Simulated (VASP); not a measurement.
The system is YN.

```
CELL_PARAMETERS angstrom
0.00000 2.63372 2.63372
2.63372 0.00000 2.63372
2.63372 2.63372 0.00000
ATOMIC_POSITIONS crystal
Y 0.00000 0.00000 0.00000
N 0.25000 0.25000 0.25000
```

Base run:

- Program: VASP 6.6.1
- Functional: r2SCAN
- Potentials or basis: VASP PAW PBE potentials, release 64 (Y_sv, N)
- Cutoff: 660 eV
- k mesh: 8 × 8 × 8
- Occupations: gaussian, width 0.01 eV
- Spin: no spin polarisation

Its results: band gap on the k mesh 2.52 eV (least direct gap 2.58 eV); pressure 0.0 GPa.

**Question.** The run is repeated on the same cell with these changes: functional from r2SCAN to HSE06; cutoff from 660 eV to 520 eV; k mesh from 8 × 8 × 8 to 4 × 4 × 4. What comes out?

**Answer.** Band gap on the k mesh 3.04 eV (least direct gap 3.25 eV); pressure -1.3 GPa.

Several settings changed at once.

Caveats: some runs use coarse meshes; the structure was generated, so it needn't be the stable form of YN; the PAW data sets were made with another functional, which shifts forces and pressure a little.

A k mesh can miss the band edges.

Wall-clock times with 2 atoms in the input: r2SCAN single point, 2.6 min; HSE06 single point, 13 min. They ran on one MPI rank of AMD EPYC 7R13. Launch command: `mpirun -np 1 vasp_std > vasp.out`. The times give a sense of scale, and aren't a controlled comparison. The hosts were shared with other jobs, which can slow a run.
